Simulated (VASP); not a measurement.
Input of a VASP 6.6.1 run:

Contents of INCAR:

```
SYSTEM = CaS2
ALGO     = Normal         ! electronic algorithm
EDIFF    = 1E-6           ! SCF threshold, eV
ENCUT    = 520            ! plane-wave cutoff, eV
GGA      = PE             ! functional
ISIF     = 2              ! what is computed and relaxed
ISMEAR   = 0              ! smearing method
LASPH    = .TRUE.         ! aspherical terms in the spheres
LCHARG   = .FALSE.        ! write CHGCAR
LREAL    = .FALSE.        ! projectors in reciprocal space
LWAVE    = .FALSE.        ! write WAVECAR
NBANDS   = 18             ! bands
NELM     = 80             ! most SCF steps
PREC     = Accurate       ! precision mode
SIGMA    = 0.1            ! smearing width, eV
```

File KPOINTS:

```
k-points
0
G
  6 6 4
  0 0 0
```

File POSCAR:

```
CaS2
1.0
    2.3526667500     -2.3526667500      0.0000000000
    2.3526667500      2.3526667500      0.0000000000
   -1.1763333700      0.0000000000      4.3880126400
Ca S
1 2
Direct
    0.5000000000      0.5000000000      0.5000000000
    0.0000000000      0.5000000000      0.0000000000
    0.5000000000      0.0000000000      0.0000000000
```

Potentials or basis: VASP PAW PBE potentials, release 64 (Ca_sv, S).

Launch:

```console
$ cat potpaw_PBE.64/Ca_sv/POTCAR potpaw_PBE.64/S/POTCAR > POTCAR
$ mpirun -np 1 vasp_std > vasp.out
```

Task: What does it give for the pressure?

Result: 31.4 GPa.

Task: Predict the band gap on the k mesh.

Result: Zero (bands 11 and 12 overlap by 3.80 eV).

Stress tensor (GPa, compression positive):
```
34.04  0.00 11.32
 0.00 39.87  0.00
11.32  0.00 20.15
```

Caveat: the cell stands under pressure.

Run time: the PBE single point behind this (3 atoms in its input) needed 14 s on one MPI rank of Intel Xeon 6975P-C (Granite Rapids). The host was shared with other jobs, which can slow a run.
